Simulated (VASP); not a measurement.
A run of VASP 6.6.1 is set up as follows.

The input INCAR:

```
PREC = Accurate
ENCUT = 500
EDIFF = 1E-6
ISMEAR = -1
SIGMA = 0.02
LREAL = F
LASPH = T
NELM = 120
ALGO = Normal
ISIF = 2
LWAVE = F
LCHARG = F
GGA = PS
NBANDS = 19
GGA_COMPAT = F
```

KPOINTS

```
Automatic mesh
0
Gamma
  6 6 6
```

Contents of POSCAR:

```
ZrS2
1.0
    0.0000000000      3.1283643895      3.1283643895
    3.1283643895      0.0000000000      3.1283643895
    3.1283643895      3.1283643895      0.0000000000
Zr S
1 2
Direct
    0.0000000000      0.0000000000      0.0000000000
    0.2500000000      0.2500000000      0.2500000000
    0.7500000000      0.7500000000      0.7500000000
```

Potentials or basis: VASP PAW PBE potentials, release 64 (Zr_sv, S).

Launch:

```sh
$ cat potpaw_PBE.64/Zr_sv/POTCAR potpaw_PBE.64/S/POTCAR > POTCAR
$ mpirun -np 1 vasp_std > vasp.out
```

Question: Predict the pressure.

Answer: -3.5 GPa.

Question: Predict the band gap on the k mesh.

Answer: Zero (bands 12 and 13 overlap by 0.08 eV).

Caveat: the cell stands under tension; the structure was generated, so it needn't be the stable form of ZrS2; the PAW data sets were made with another functional, which shifts forces and pressure a little.

The PBEsol single point behind this (3 atoms in its input) needed 14 s of wall time on one MPI rank of Intel Xeon Platinum 8375C (Ice Lake). The host was shared with other jobs, which can slow a run.
